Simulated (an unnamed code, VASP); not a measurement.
P: VASP beside the unnamed code

```xyz
4
Lattice="1.6498 -5.5080 0.0000 1.6498 5.5080 0.0000 0.0000 0.0000 4.5556" Properties=species:S:1:pos:R:3 pbc="T T T"
P     1.6498    4.4563    4.1526
P     1.6498   -1.0517    2.6807
P     1.6498   -4.4563    0.4029
P     1.6498    1.0517    1.8748
```

Alike in both runs: functional r2SCAN; k mesh 12 × 12 × 8; occupations gaussian, width 0.01 eV; no spin polarisation.

The unnamed code relaxed the structure, and its values are those at the end. VASP's run is a single point on that final structure, the one shown.

```csv
,VASP,unnamed code
version,VASP 6.6.1,unnamed code
potentials or method,"VASP PAW PBE potentials, release 64 (P)","scalar-relativistic, plane waves, PAW"
plane-wave cutoff (eV),520,500
valence electrons in the cell,20,20
```

The unnamed code gave:

| Item | Value |
| --- | --- |
| gap on the k mesh at the Fermi level (eV) | 0.24 |
| least direct gap on the mesh (eV) | 0.24 |
| pressure (GPa) | 0.0 |
| rms of the force components (eV/Å) | 0.001 |

Problem. Which values does VASP return?

Solution. gap on the k mesh at the Fermi level (eV): 0.27; least direct gap on the mesh (eV): 0.27; pressure (GPa): -0.6; rms of the force components (eV/Å): 0.058.

VASP's potentials were made for PBE, not for r2SCAN.
